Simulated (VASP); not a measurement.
# SrO (P6_3/mmc) in VASP: notebook

The runs below take SrO through single point, with r2SCAN.

All numbers are computed with VASP 6.6.1; they aren't measurements. Logs are shortened: lines on timing, memory, paths and dates and some standing lists are left out, and cuts for length are marked.

## 1. The cell of the first run

Symmetry: P6_3/mmc, No. 194, hexagonal system. Conventional cell: a = 4.270 Å, b = 4.270 Å, c = 5.247 Å, α = 90.00°, β = 90.00°, γ = 120.00°. Sr (site symmetry -6m2) has 5 O at 2.47 to 2.62 Å within 3.3 Å. Within 3.3 Å of O (site symmetry -6m2) lie 5 Sr at 2.47 to 2.62 Å.

## 2. Single point, r2SCAN (uniaxial z strain +2.0%)

Contents of POSCAR:

```
SrO
1.0
    4.2700309537      0.0000000000      0.0000000000
   -2.1350154768      3.6979552808      0.0000000000
    0.0000000000      0.0000000000      5.2473357537
Sr O
2 2
Direct
    0.3333333333      0.6666666667     -0.0625000000
    0.6666666667      0.3333333333      0.4375000000
    0.3333333333      0.6666666667      0.4375000000
    0.6666666667      0.3333333333      0.9375000000
```

Contents of INCAR.step1:

```
PREC = Accurate ; ENCUT = 520
ISMEAR = 0 ; SIGMA = 0.01
LREAL = F ; LASPH = T
NELM = 60 ; NBANDS = 24
GGA = PE ; ALGO = Normal
EDIFF = 1E-4 ; LWAVE = T
LCHARG = F
```

Contents of INCAR.step2:

```
PREC = Accurate ; ENCUT = 520
EDIFF = 1E-6 ; ISMEAR = 0
SIGMA = 0.01 ; LREAL = F
LASPH = T ; NELM = 60
ALGO = Normal ; ISIF = 2
LWAVE = F ; LCHARG = F
METAGGA = R2SCAN ; LMIXTAU = T
NBANDS = 24 ; ISTART = 1
```

Contents of KPOINTS:

```
Automatic mesh
0
Gamma
  12 12 6
```

Potentials or basis: VASP PAW PBE potentials, release 64 (Sr_sv, O).

Run with:

```console
cat potpaw_PBE.64/Sr_sv/POTCAR potpaw_PBE.64/O/POTCAR > POTCAR
cp INCAR.step1 INCAR
mpirun -np 1 vasp_std > vasp.out
cp INCAR.step2 INCAR
mpirun -np 1 vasp_std > vasp.out
```

OUTCAR:

```text
PREC = Accurate
   ENCUT = 520
   EDIFF = 1E-6
   ISMEAR = 0
   LREAL = F
   LASPH = T
   NELM = 60
   ISIF = 2
   METAGGA = R2SCAN
   ISTART = 1

 ion  position               nearest neighbor table
   1  0.333  0.667  0.938-   4 2.47   4 2.47   4 2.47   3 2.62   3 2.62   2 3.60   2 3.60   2 3.60
                             2 3.60   2 3.60   2 3.60
   2  0.667  0.333  0.438-   3 2.47   3 2.47   3 2.47   4 2.62   4 2.62   1 3.60   1 3.60   1 3.60
                             1 3.60   1 3.60   1 3.60
   3  0.333  0.667  0.438-   2 2.47   2 2.47   2 2.47   1 2.62   1 2.62
   4  0.667  0.333  0.938-   1 2.47   1 2.47   1 2.47   2 2.62   2 2.62

  LATTYP: Found a hexagonal cell.
 ALAT       =     4.2700309537
 C/A-ratio  =     1.2288753432

  Lattice vectors:

 A1 = (   4.2700309537,   0.0000000000,   0.0000000000)
 A2 = (  -2.1350154768,   3.6979552808,   0.0000000000)
 A3 = (   0.0000000000,   0.0000000000,   5.2473357537)

Analysis of symmetry for initial positions (statically):
=====================================================================
 Subroutine PRICEL returns:
 Original cell was already a primitive cell.

 Routine SETGRP: Setting up the symmetry group for a
 hexagonal supercell.

 Subroutine GETGRP returns: Found 24 space group operations
 (whereof  6 operations were pure point group operations)
 out of a pool of 24 trial point group operations.

The static configuration has the point symmetry C_3v.
 The point group associated with its full space group is D_6h.

Analysis of symmetry for dynamics (positions and initial velocities):
=====================================================================
 Subroutine PRICEL returns:
 Original cell was already a primitive cell.

 Routine SETGRP: Setting up the symmetry group for a
 hexagonal supercell.

 Subroutine GETGRP returns: Found 24 space group operations
 (whereof  6 operations were pure point group operations)
 out of a pool of 24 trial point group operations.

The dynamic configuration has the point symmetry C_3v.
 The point group associated with its full space group is D_6h.

 Subroutine INISYM returns: Found 24 space group operations
 (whereof  6 operations are pure point group operations),
 and found     1 'primitive' translations

----------------------------------------------------------------------------------------

                                     Primitive cell

  volume of cell :      82.8574

  direct lattice vectors                    reciprocal lattice vectors
     4.270030954  0.000000000  0.000000000     0.234190340  0.135209856  0.000000000
    -2.135015477  3.697955281  0.000000000     0.000000000  0.270419711  0.000000000
     0.000000000  0.000000000  5.247335754     0.000000000  0.000000000  0.190572902

  length of vectors
     4.270030954  4.270030954  5.247335754     0.270419711  0.270419711  0.190572902

  position of ions in fractional coordinates (direct lattice)
     0.333333333  0.666666667  0.937500000
     0.666666667  0.333333333  0.437500000
     0.333333333  0.666666667  0.437500000
     0.666666667  0.333333333  0.937500000

  ion indices of the primitive-cell ions
   primitive index   ion index
                 1           1
                 2           2
                 3           3
                 4           4

----------------------------------------------------------------------------------------

 KPOINTS: Automatic mesh

Automatic generation of k-mesh.
 Grid dimensions read from file:
 generate k-points for:   12   12    6

 Generating k-lattice:

  Cartesian coordinates                     Fractional coordinates (reciprocal lattice)
     0.019515862  0.011267488  0.000000000     0.083333333  0.000000000  0.000000000
     0.000000000  0.022534976  0.000000000     0.000000000  0.083333333  0.000000000
     0.000000000  0.000000000  0.031762150     0.000000000  0.000000000  0.166666667

  Length of vectors
     0.022534976  0.022534976  0.031762150

  Shift w.r.t. Gamma in fractional coordinates (k-lattice)
     0.000000000  0.000000000  0.000000000

 Subroutine IBZKPT returns following result:
 ===========================================

 Found     76 irreducible k-points:

 Following reciprocal coordinates:
            Coordinates               Weight
  0.000000  0.000000  0.000000      1.000000
  0.083333 -0.000000  0.000000      6.000000
  0.166667 -0.000000  0.000000      6.000000
  0.250000 -0.000000  0.000000      6.000000
  0.333333 -0.000000  0.000000      6.000000
  0.416667 -0.000000  0.000000      6.000000
[... 16 lines left out ...]
  0.250000 -0.000000  0.166667     12.000000
  0.333333 -0.000000  0.166667     12.000000
 [... further k-points ...]
   k-points           NKPTS =     76   k-points in BZ     NKDIM =     76   number of bands    NBANDS=     24
   number of dos      NEDOS =    301   number of ions     NIONS =      4
   total plane-waves  NPLWV =  40960
   dimension x,y,z NGX =    32 NGY =   32 NGZ =   40
   dimension x,y,z NGXF=    64 NGYF=   64 NGZF=   80
   ions per type =               2   2
   NGX,Y,Z   is equivalent  to a cutoff of  12.46, 12.46, 12.67 a.u.
   NGXF,Y,Z  is equivalent  to a cutoff of  24.92, 24.92, 25.35 a.u.
 SYSTEM =  unknown system
   PREC   = accura    normal or accurate (medium, high low for compatibility)
   ISTART =      1    job   : 0-new  1-cont  2-samecut
   ICHARG =      0    charge: 1-file 2-atom 10-const
   ISPIN  =      1    spin polarized calculation?
   LNONCOLLINEAR =      F non collinear calculations
   LSORBIT =      F    spin-orbit coupling
   LASPH  =      T    aspherical Exc in radial PAW
   ENCUT  =  520.0 eV  38.22 Ry    6.18 a.u.   7.94  7.94  9.76*2*pi/ulx,y,z
   NELM   =     60;   NELMIN=  2; NELMDL=  0     # of ELM steps
   EDIFF  = 0.1E-05   stopping-criterion for ELM
   LREAL  =      F    real-space projection
   EDIFFG = 0.1E-04   stopping-criterion for IOM
   NSW    =      0    number of steps for IOM
   IBRION =     -1    ionic relax: 0-MD 1-quasi-New 2-CG
   NFREE  =      0    steps in history (QN), initial steepest desc. (CG)
   ISIF   =      2    stress and relaxation
   ISYM   =      2    0-nonsym 1-usesym 2-fastsym
   POTIM  = 0.5000    time-step for ionic-motion
   TEBEG  =    0.0;   TEEND  =   0.0 temperature during run
   PSTRESS=    0.0 pullay stress
   NELECT =      32.0000    total number of electrons
   NUPDOWN=      -1.0000    fix difference up-down
   EMIN   =  10.00;   EMAX   =-10.00  energy-range for DOS
   EFERMI =   0.00;   METHOD = LEGACY
   ISMEAR =     0;   SIGMA  =   0.01  broadening in eV -4-tet -1-fermi 0-gaus
   EFERMI_NEDOS =   21; number of points for ismear=-14 and -15
   IALGO  =     38    algorithm
   IMIX   =      4    mixing-type and parameters
     AMIX     =   0.40;   BMIX     =  1.00
     AMIX_MAG =   1.60;   BMIX_MAG =  1.00
  volume/ion in A,a.u.               =      20.71       139.79
  Fermi-wavevector in a.u.,A,eV,Ry     =   1.192196  2.252924 19.338385  1.421331
  Thomas-Fermi vector in A             =   2.328240
   LORBIT       =      0    0 simple, 1 ext, 2 COOP (PROOUT), +10 PAW based schemes
   METAGGA = R2SCAN    functional components
   LHFCALC =     F    Hartree Fock is set to
   AEXX    =    0.0000 exact exchange contribution
   IVDW    =     0    specifies the selected vdW correction
   LEPSILON=     F    determine dielectric tensor
   LRPA    =     F    only Hartree local field effects (RPA)
 non-spin polarized calculation
 Gauss-broadening in eV      SIGMA  =   0.01
  energy-cutoff  :      520.00
  volume of cell :       82.86
 maximum number of plane-waves:      2258
 NGX is ok and might be reduce to    32

 number of electron      32.0000002 magnetization

 Free energy of the ion-electron system (eV)
  ---------------------------------------------------
  ext. energy  EPLUGINS =         0.00000000
  ---------------------------------------------------
  free energy    TOTEN  =       -53.75431889 eV

  energy without entropy =      -53.75431889  energy(sigma->0) =      -53.75431889

 E-fermi :   0.5100     XC(G=0):  -9.3968

 val. band max:        0.3393659986   @ k =   0.0000   0.0000   0.0000
 cond. band min:       3.3589689855   @ k =   0.0000   0.0000   0.0000
 fundamental gap:      3.0196029869
 Fermi energy:         0.5100056406

 k-point     1 :       0.0000    0.0000    0.0000
  band No.  band energies     occupation
      1     -33.1688      2.00000
      2     -33.0196      2.00000
      3     -15.5840      2.00000
      4     -15.5808      2.00000
      5     -15.0483      2.00000
      6     -14.6561      2.00000
[... 16 lines left out ...]
     23       9.5865      0.00000
     24       9.5865      0.00000

 k-point     2 :       0.0833   -0.0000    0.0000
  band No.  band energies     occupation
      1     -33.1653      2.00000
      2     -33.0205      2.00000
      3     -15.7058      2.00000
      4     -15.6818      2.00000
      5     -15.0352      2.00000
      6     -14.6658      2.00000
[... 16 lines left out ...]
     23       9.4295      0.00000
     24       9.5644      0.00000

 k-point     3 :       0.1667   -0.0000    0.0000
  band No.  band energies     occupation
      1     -33.1554      2.00000
      2     -33.0236      2.00000
      3     -15.9483      2.00000
      4     -15.9003      2.00000
      5     -14.9969      2.00000
      6     -14.6913      2.00000
[... 16 lines left out ...]
     23       9.3723      0.00000
     24       9.4974      0.00000
[... 514 lines left out ...]
 k-point    23 :       0.2500   -0.0000    0.1667
  band No.  band energies     occupation
      1     -33.1328      2.00000
      2     -33.0363      2.00000
      3     -16.3062      2.00000
      4     -16.2331      2.00000
      5     -14.7838      2.00000
      6     -14.7027      2.00000
[... 16 lines left out ...]
     23       9.4480      0.00000
     24       9.9444      0.00000

 k-point    24 :       0.3333   -0.0000    0.1667
  band No.  band energies     occupation
      1     -33.1171      2.00000
      2     -33.0424      2.00000
      3     -16.4797      2.00000
      4     -16.4133      2.00000
      5     -14.7329      2.00000
      6     -14.7322      2.00000
[... 16 lines left out ...]
     23       9.6073      0.00000
     24       9.7689      0.00000

 [... further k-points ...]
[... 5 lines left out ...]
  --------------------------------------------------------------------------------------
  -------------------------------------------------------------------------------------
  Total       -0.1596971     -0.1596971     -1.2835571     -0.0000000      0.0000000     -0.0000000
  in kB       -3.0879920     -3.0879920    -24.8195694     -0.0000000      0.0000000     -0.0000000
  external PRESSURE =     -10.3318511 kB  Pullay stress =       0.0000000 kB

 VOLUME and BASIS-vectors are now :
 -----------------------------------------------------------------------------
  energy-cutoff  :      520.00
  volume of cell :       82.86
      direct lattice vectors                 reciprocal lattice vectors
     4.270030954  0.000000000  0.000000000     0.234190340  0.135209856  0.000000000
    -2.135015477  3.697955281  0.000000000     0.000000000  0.270419711  0.000000000
     0.000000000  0.000000000  5.247335754     0.000000000  0.000000000  0.190572902

 POSITION                                       TOTAL-FORCE (eV/Angst)
 -----------------------------------------------------------------------------------
     -0.00000      2.46530      4.91938        -0.000000      0.000000     -0.000000
      2.13502      1.23265      2.29571         0.000000     -0.000000     -0.000000
     -0.00000      2.46530      2.29571         0.000000     -0.000000      0.000000
      2.13502      1.23265      4.91938        -0.000000      0.000000     -0.000000
 -----------------------------------------------------------------------------------
    total drift:                               -0.000000      0.000000      0.000000

  FREE ENERGIE OF THE ION-ELECTRON SYSTEM (eV)
  ---------------------------------------------------
  free  energy   TOTEN  =       -53.7543188946 eV

  energy  without entropy=      -53.7543188946  energy(sigma->0) =      -53.75431889
```

Wall time 2.9 min (1 thread of Intel Xeon 6975P-C (Granite Rapids), shared host); peak memory 0.29 GiB.

Results:

```
Free energy            : -53.7543 eV
Pressure               : -1.0 GPa
Band gap on the k mesh : 3.02 eV
```

Caveat: the cell differs from its parent crystal (uniaxial z strain +2.0%); the structure was generated, so it needn't be the stable form of SrO; the PAW data sets were made with another functional, which shifts forces and pressure a little. A k mesh can miss the band edges.

## 3. Single point, r2SCAN (epitaxial xy strain +4.0%)

Contents of POSCAR:

```
SrO
1.0
    4.4408321918      0.0000000000      0.0000000000
   -2.2204160959      3.8458734921      0.0000000000
    0.0000000000      0.0000000000      5.0482075186
Sr O
2 2
Direct
    0.3333333333      0.6666666667     -0.0625000000
    0.6666666667      0.3333333333      0.4375000000
    0.3333333333      0.6666666667      0.4375000000
    0.6666666667      0.3333333333      0.9375000000
```

INCAR.step1 is that of step 2.

INCAR.step2 is that of step 2.

Contents of KPOINTS:

```
regular mesh
0
Gamma
  12 12 6
```

Potentials or basis: VASP PAW PBE potentials, release 64 (Sr_sv, O).

Run with:

```console
cat potpaw_PBE.64/Sr_sv/POTCAR potpaw_PBE.64/O/POTCAR > POTCAR
cp INCAR.step1 INCAR
mpirun -np 1 vasp_std > vasp.out
cp INCAR.step2 INCAR
mpirun -np 1 vasp_std > vasp.out
```

OUTCAR:

```text
PREC = Accurate
   ENCUT = 520
   EDIFF = 1E-6
   ISMEAR = 0
   LREAL = F
   LASPH = T
   NELM = 60
   ISIF = 2
   METAGGA = R2SCAN
   ISTART = 1

 ion  position               nearest neighbor table
   1  0.333  0.667  0.938-   3 2.52   3 2.52   4 2.56   4 2.56   4 2.56   2 3.60   2 3.60   2 3.60
                             2 3.60   2 3.60   2 3.60
   2  0.667  0.333  0.438-   4 2.52   4 2.52   3 2.56   3 2.56   3 2.56   1 3.60   1 3.60   1 3.60
                             1 3.60   1 3.60   1 3.60
   3  0.333  0.667  0.438-   1 2.52   1 2.52   2 2.56   2 2.56   2 2.56
[... 854 lines left out ...]
  --------------------------------------------------------------------------------------
  -------------------------------------------------------------------------------------
  Total       -2.4452283     -2.4452283      0.3303659     -0.0000000     -0.0000000      0.0000000
  in kB      -45.4394898    -45.4394898      6.1391635     -0.0000000     -0.0000000      0.0000000
  external PRESSURE =     -28.2466054 kB  Pullay stress =       0.0000000 kB

 VOLUME and BASIS-vectors are now :
 -----------------------------------------------------------------------------
  energy-cutoff  :      520.00
  volume of cell :       86.22
      direct lattice vectors                 reciprocal lattice vectors
     4.440832192  0.000000000  0.000000000     0.225183019  0.130009477  0.000000000
    -2.220416096  3.845873492  0.000000000     0.000000000  0.260018953  0.000000000
     0.000000000  0.000000000  5.048207519     0.000000000  0.000000000  0.198090113

 POSITION                                       TOTAL-FORCE (eV/Angst)
 -----------------------------------------------------------------------------------
     -0.00000      2.56392      4.73269         0.000000     -0.000000     -0.000000
      2.22042      1.28196      2.20859        -0.000000      0.000000     -0.000000
     -0.00000      2.56392      2.20859         0.000000     -0.000000      0.000000
      2.22042      1.28196      4.73269        -0.000000      0.000000     -0.000000
 -----------------------------------------------------------------------------------
    total drift:                               -0.000000      0.000000      0.000000

  FREE ENERGIE OF THE ION-ELECTRON SYSTEM (eV)
  ---------------------------------------------------
  free  energy   TOTEN  =       -53.6684267588 eV

  energy  without entropy=      -53.6684267588  energy(sigma->0) =      -53.66842676
```

OUTCAR.step1:

```text
PREC = Accurate
   ENCUT = 520
   ISMEAR = 0
   LREAL = F
[... 882 lines left out ...]
     -0.00000      2.56392      4.73269         0.000000     -0.000000     -0.000000
      2.22042      1.28196      2.20859        -0.000000      0.000000     -0.000000
     -0.00000      2.56392      2.20859         0.000000      0.000000      0.000000
      2.22042      1.28196      4.73269        -0.000000     -0.000000      0.000000
 -----------------------------------------------------------------------------------
    total drift:                               -0.000000      0.000000      0.000000

  FREE ENERGIE OF THE ION-ELECTRON SYSTEM (eV)
  ---------------------------------------------------
  free  energy   TOTEN  =       -23.8332804926 eV

  energy  without entropy=      -23.8332804926  energy(sigma->0) =      -23.83328049
```

OSZICAR.step1:

```text
N       E                     dE             d eps       ncg     rms          rms(c)
DAV:   1     0.195724618852E+03    0.19572E+03   -0.16050E+04  3648   0.124E+03
DAV:   2    -0.149220185033E+02   -0.21065E+03   -0.19639E+03  5056   0.285E+02
DAV:   3    -0.292857500188E+02   -0.14364E+02   -0.14269E+02  5760   0.683E+01
DAV:   4    -0.296982560462E+02   -0.41251E+00   -0.41219E+00  5128   0.977E+00
DAV:   5    -0.297049719484E+02   -0.67159E-02   -0.67157E-02  5264   0.112E+00    0.221E+01
DAV:   6    -0.241936451623E+02    0.55113E+01   -0.26732E+01  4192   0.260E+01    0.268E+01
DAV:   7    -0.239531987030E+02    0.24045E+00   -0.20452E+00  4944   0.804E+00    0.156E+01
DAV:   8    -0.238239483165E+02    0.12925E+00   -0.52345E-01  4312   0.498E+00    0.207E+00
DAV:   9    -0.238244598900E+02   -0.51157E-03   -0.39525E-02  5240   0.126E+00    0.518E-01
DAV:  10    -0.238322906695E+02   -0.78308E-02   -0.68993E-03  3896   0.468E-01    0.137E-01
DAV:  11    -0.238329526438E+02   -0.66197E-03   -0.17794E-03  4952   0.208E-01    0.115E-01
DAV:  12    -0.238332717404E+02   -0.31910E-03   -0.50562E-04  3376   0.125E-01    0.231E-02
DAV:  13    -0.238332804926E+02   -0.87522E-05   -0.21967E-05  3544   0.293E-02
   1 F= -.23833280E+02 E0= -.23833280E+02  d E =-.614714E-89
```

Run time: 3.8 min. Hardware: 1 thread of Intel Xeon 6975P-C (Granite Rapids), shared host; peak memory 0.32 GiB.

Results:

* Free energy: -53.6684 eV
* Pressure: -2.8 GPa
* Band gap on the k mesh: 2.64 eV

Levels at points of the mesh, in eV from the valence-band top:
```
           k point  band 14  band 15  band 16  band 17  band 18  band 19
(0.00, 0.00, 0.00)    -0.94    -0.32     0.00     2.64     6.36     6.36
(0.50, 0.00, 0.00)    -0.41    -0.30    -0.26     4.26     5.15     5.38
(0.00, 0.00, 0.50)    -1.14    -1.14    -1.14     4.31     4.31     8.07
(0.50, 0.00, 0.50)    -1.00    -0.65    -0.65     5.05     5.05     7.79
```

Caveat: the cell differs from its parent crystal (epitaxial xy strain +4.0%); the stress differs along the axes, from -5 to 1 GPa; the structure was generated, so it needn't be the stable form of SrO; the PAW data sets were made with another functional, which shifts forces and pressure a little.
